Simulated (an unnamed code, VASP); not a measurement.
## BaTe in VASP and in the unnamed code

```
Ba Te
1.0
     0.00000    3.53334    3.53334
     3.53334    0.00000    3.53334
     3.53334    3.53334    0.00000
Ba Te
1 1
Direct
  0.50000 0.50000 0.50000
  0.00000 0.00000 0.00000
```

Alike in both runs: task single point; functional PBE; k mesh 8 × 8 × 8; occupations gaussian, width 0.02 eV; non-collinear spin, spin-orbit coupling.

```csv
,VASP,unnamed code
version,VASP 6.6.1,unnamed code
potentials or method,"VASP PAW PBE potentials, release 64 (Ba_sv, Te)","plane waves, PAW"
plane-wave cutoff (eV),520,420
valence electrons in the cell,16,26
```

The unnamed code gave:

| Item | Value |
| --- | --- |
| pressure (GPa) | 0.0 |

Q: What did VASP give for the same quantities?

A: Pressure (GPa): 0.3.

VASP's potentials hold 16 valence electrons a cell and the unnamed code's 26, so a difference there can come from the potentials and not from the codes.

Time and hardware:

|  | VASP | unnamed code |
| --- | --- | --- |
| wall time | not given | 41 s |
| run on | 1 core | 1 thread |
| processor | Intel Xeon 6975P-C (Granite Rapids) | Intel Xeon Platinum 8259CL (Skylake/Cascade Lake) |
| launch command | `mpirun -np 1 vasp_ncl > vasp.out` | `dft run input.yaml --threads 1 --pin off --max-ram 2560MiB --backend cpu --events-out ev --progress --plain --runs-dir out` |

Each time is that of a single run on a shared host, so it is rough. A run may also have computed things that aren't shown. The unnamed code was a development build. These times show the scale of the cost.
